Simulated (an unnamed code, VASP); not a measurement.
KGe5: VASP beside the unnamed code

```xyz
6
Lattice="-2.8471 2.8471 4.7998 2.8471 -2.8471 4.7998 2.8471 2.8471 -4.7998" Properties=species:S:1:pos:R:3 pbc="T T T"
K     0.0000    0.0000    4.7998
Ge    0.0000    0.0000    0.0000
Ge    0.0000    1.1730    7.5623
Ge    1.1730    0.0000    2.0372
Ge    1.6742    2.8471   -2.7625
Ge    2.8471    1.6742    2.7625
```

Alike in both runs: task single point; functional PBE; k mesh 4 × 4 × 4; occupations gaussian, width 0.1 eV; no spin polarisation.

|  | VASP | unnamed code |
| --- | --- | --- |
| version | VASP 6.6.1 | unnamed code |
| potentials or method | VASP PAW PBE potentials, release 64 (K_sv, Ge_d) | scalar-relativistic, plane waves, PAW |
| plane-wave cutoff (eV) | 520 | 420 |
| valence electrons in the cell | 79 | 79 |

```csv
,VASP,unnamed code,unnamed code less VASP
gap on the k mesh at the Fermi level (eV),none,none,-
pressure (GPa),11.5,11.5,+0.03
"traceless stress, the component that is largest in VASP (GPa)",5.59,5.55,-0.036
rms of the force components (eV/Å),0.743,0.745,+0.0016
```

Atom by atom the forces differ by 0.005 eV/Å (rms over components). A gap of «none» marks a metal or a gap that the smearing closes.

The k mesh is coarse, so the values compare programs but aren't converged.

Time and hardware:

|  | VASP | unnamed code |
| --- | --- | --- |
| wall time | not given | 7.8 s |
| run on | 1 core | 1 thread |
| processor | Intel Xeon Platinum 8488C (Sapphire Rapids) | Arm Neoverse V1 |
| launch command | `mpirun -np 1 vasp_std > vasp.out` | `dft run input.yaml --threads 1 --pin off --max-ram 2560MiB --backend cpu --events-out ev --progress --plain --runs-dir out` |

Each run was timed once on a host shared with other jobs, which can slow it. A time includes anything else that the run computed. The unnamed code was a development build.
